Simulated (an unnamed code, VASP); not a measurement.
## Ge in VASP and in the unnamed code

```
CELL_PARAMETERS angstrom
0.00000 2.88574 5.11566
2.63050 0.00000 5.11566
2.63050 2.88574 0.00000
ATOMIC_POSITIONS crystal
Ge 0.72649 0.27351 0.72649
Ge 0.27351 0.72649 0.27351
Ge 0.21813 0.21813 0.78187
Ge 0.78187 0.78187 0.21813
```

Alike in both runs: task relaxation of cell and atoms; functional BLYP; dispersion D4; k mesh 5 × 5 × 5; occupations fermi-dirac, width 0.05 eV; no spin polarisation.

```csv
,VASP,unnamed code
version,VASP 6.6.1,unnamed code
potentials or method,"VASP PAW PBE potentials, release 64 (Ge_d)",unnamed-code PAW
plane-wave cutoff (eV),600,420
valence electrons in the cell,56,56
```

The unnamed code gave:

* gap on the k mesh at the Fermi level, each at its own relaxed structure (eV): none
* relaxed volume (Å³/atom): 23.52
* relaxed cell length with the largest relative difference (Å): 4.153

Problem. Which values does VASP return?

Solution. gap on the k mesh at the Fermi level, each at its own relaxed structure (eV): none; relaxed volume (Å³/atom): 20.95; relaxed cell length with the largest relative difference (Å): 3.972.

VASP's potentials were made for PBE, not for BLYP. A gap of «none» marks a metal or a gap that the smearing closes. One of these differences is far larger than is usual between the two programs; its cause wasn't traced.

Noted on the unnamed code's run: the volume moved by over 15 %; the plane-wave basis is chosen anew once the cell has moved, so the energies of steps on either side of that aren't comparable.

Time and hardware:

- unnamed code: 74 s of wall time on 2 threads of an Arm Neoverse V1, started by `dft run input.yaml --threads 2 --pin off --max-ram 5632MiB --backend cpu --events-out ev --progress --plain --runs-dir out`.

Each time is that of a single run on a host shared with other jobs, which can slow it. The unnamed code's time covers its whole relaxation, of 25 steps. The unnamed code was a development build.
